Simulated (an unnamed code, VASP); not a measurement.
One calculation of TiSe2, two programs

```
Ti Se
1.0
     3.43766    0.00000    0.00000
    -1.71883    2.97710    0.00000
     0.00000    0.00000    5.81018
Ti Se
1 2
Direct
  0.00000 0.00000 0.00000
  0.33333 0.66667 0.26484
  0.66667 0.33333 0.73516
```

Alike in both runs: task relaxation of cell and atoms; functional LDA; k mesh 15 × 15 × 8; occupations fermi-dirac, width 0.15 eV; no spin polarisation.

|  | VASP | unnamed code |
| --- | --- | --- |
| version | VASP 6.6.1 | unnamed code |
| potentials or method | VASP PAW LDA potentials, release 64 (Ti_sv, Se) | scalar-relativistic, plane waves, PAW |
| plane-wave cutoff (eV) | 500 | 420 |
| valence electrons in the cell | 24 | 44 |

VASP gave:

| Item | Value |
| --- | --- |
| gap on the k mesh at the Fermi level, each at its own relaxed structure (eV) | none |
| relaxed volume (Å³/atom) | 19.83 |
| relaxed length of the cell vector where the two differ most in proportion (Å) | 3.439 |

**Question.** Estimate the unnamed code's values.

**Answer.** gap on the k mesh at the Fermi level, each at its own relaxed structure (eV): none; relaxed volume (Å³/atom): 19.80; relaxed length of the cell vector where the two differ most in proportion (Å): 3.437.

LDA's correlation is that of Perdew and Zunger in VASP and of Perdew and Wang (1992) in the unnamed code. A gap of «none» marks a metal or a gap that the smearing closes. VASP's potentials hold 24 valence electrons a cell and the unnamed code's 44, so a difference there can come from the potentials and not from the codes.

How long it took:

|  | VASP | unnamed code |
| --- | --- | --- |
| wall time | not given | 23 s |
| run on | 1 core | 2 threads |
| processor | virtual AMD Turin | Intel Xeon Platinum 8488C (Sapphire Rapids) |
| launch command | `mpirun -np 1 vasp_std > vasp.out` | `dft run input.yaml --threads 2 --pin off --max-ram 5120MiB --backend cpu --events-out ev --progress --plain --runs-dir out` |

Each time is that of a single run on a shared host, so it is rough. The unnamed code's time covers its whole relaxation, of 4 steps. The unnamed code was a development build.
